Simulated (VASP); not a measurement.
Set up this calculation in VASP 6.6.1, as the native input.

```
Task                   : single point
Functional             : PBE
Potentials or basis    : VASP PAW PBE potentials, release 64 (Sn_d, O)
Cutoff                 : 520 eV
k mesh                 : 6 × 4 × 1
Occupations            : methfessel-paxton, width 0.1 eV
Spin                   : no spin polarisation
Dipole correction      : yes
Further INCAR settings : ALGO = Normal; EDIFF = 1e-06; NBANDS = 93; NELMDL = -8
```

The structure of SnO2 lies in POSCAR:

```
SnO2
1.0
    3.1865000000      0.0000000000      0.0000000000
    0.0000000000      4.7380000000      0.0000000000
    0.0000000000      0.0000000000     25.3000398000
Sn O
6 12
Direct
    0.0000000000      0.0000000000      0.2371537771
    0.5000000000      0.5000000000      0.3307899935
    0.0000000000      0.0000000000      0.4244262098
    0.5000000000      0.5000000000      0.5180624261
    0.0000000000      0.0000000000      0.6116986425
    0.5000000000      0.5000000000      0.7053348588
    0.0000000000      0.3071000000      0.2946651412
    0.5000000000      0.1929000000      0.3883013575
    0.0000000000      0.6929000000      0.3669148457
    0.5000000000      0.8071000000      0.2732786294
    0.0000000000      0.3071000000      0.4819375739
    0.5000000000      0.1929000000      0.5755737902
    0.0000000000      0.6929000000      0.5541872784
    0.5000000000      0.8071000000      0.4605510621
    0.0000000000      0.3071000000      0.6692100065
    0.5000000000      0.1929000000      0.7628462229
    0.0000000000      0.6929000000      0.7414597111
    0.5000000000      0.8071000000      0.6478234947
```

These files were run (other wordings do the same):

INCAR

```
PREC = Accurate ; ENCUT = 520
EDIFF = 1E-6 ; ISMEAR = 1
SIGMA = 0.1 ; LREAL = False
LASPH = True ; NELM = 120
ALGO = Normal ; ISIF = 2
LWAVE = False ; LCHARG = True
LDIPOL = True ; IDIPOL = 3
DIPOL = 0.5 0.5 0.502 ; GGA = PE
LELF = True ; LVHAR = True
LVACPOTAV = True ; NBANDS = 93
GGA_COMPAT = False ; NELMDL = -8
```

KPOINTS

```
regular mesh
0
Gamma
  6 4 1
```

Potentials or basis: VASP PAW PBE potentials, release 64 (Sn_d, O).

Command:

```console
$ cat potpaw_PBE.64/Sn_d/POTCAR potpaw_PBE.64/O/POTCAR > POTCAR
$ mpirun -np 1 vasp_std > vasp.out
```

It gave:

- Largest force: 1.530 eV/Å
- Band gap on the k mesh: zero (bands 78 and 79 overlap by 0.22 eV)

Caveat: spin-orbit coupling is left out, which moves the levels of the heavy elements.

Run time: 65 min on 1 thread of Oxide Virtual Turin-like Processor, with other jobs on the host, peak memory 0.54 GiB.
